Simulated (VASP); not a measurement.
**InAs: single point with PBE+D3(BJ)**

InAs, a slab with vacuum:

```
CELL_PARAMETERS angstrom
4.23000 0.00000 0.00000
-2.11500 3.66329 0.00000
0.00000 0.00000 28.00000
ATOMIC_POSITIONS crystal
In 0.33333 0.66667 0.51280
As 0.66667 0.33333 0.48720
```

| Property | Result |
| --- | --- |
| Program | VASP 6.6.1 |
| Task | single point |
| Functional | PBE |
| Dispersion | D3(BJ) |
| Potentials or basis | VASP PAW PBE potentials, release 64 (In_d, As) |
| Cutoff | 400 eV |
| k mesh | 9 × 9 × 1 |
| Occupations | gaussian, width 0.01 eV |
| Spin | no spin polarisation |
| Dipole correction | yes |
| Further INCAR settings | ALGO = Normal; EDIFF = 1e-06; NBANDS = 16; NELMDL = -8 |

```
Largest force              : 0.084 eV/Å
Band gap on the k mesh     : 1.08 eV
Dispersion energy per atom : -0.141 eV
```

Forces in eV/Å, atoms in the order of the input:
```
In   0.000  0.000  0.084
As   0.000  0.000 -0.084
```

Levels at points of the mesh, in eV from the valence-band top:
```
           k point  band 5  band 6  band 7  band 8  band 9  band 10  band 11  band 12  band 13  band 14
(0.00, 0.00, 0.00)  -14.02  -10.74   -2.60    0.00    0.00     1.08     2.92     4.34     4.75     5.06
```

Run time: 2.2 min on 1 thread of Intel(R) Xeon(R) Processor (Emerald Rapids), with other jobs on the host, peak memory 0.4 GiB.

Caveat: spin-orbit coupling is left out, which moves the levels of the heavy elements.
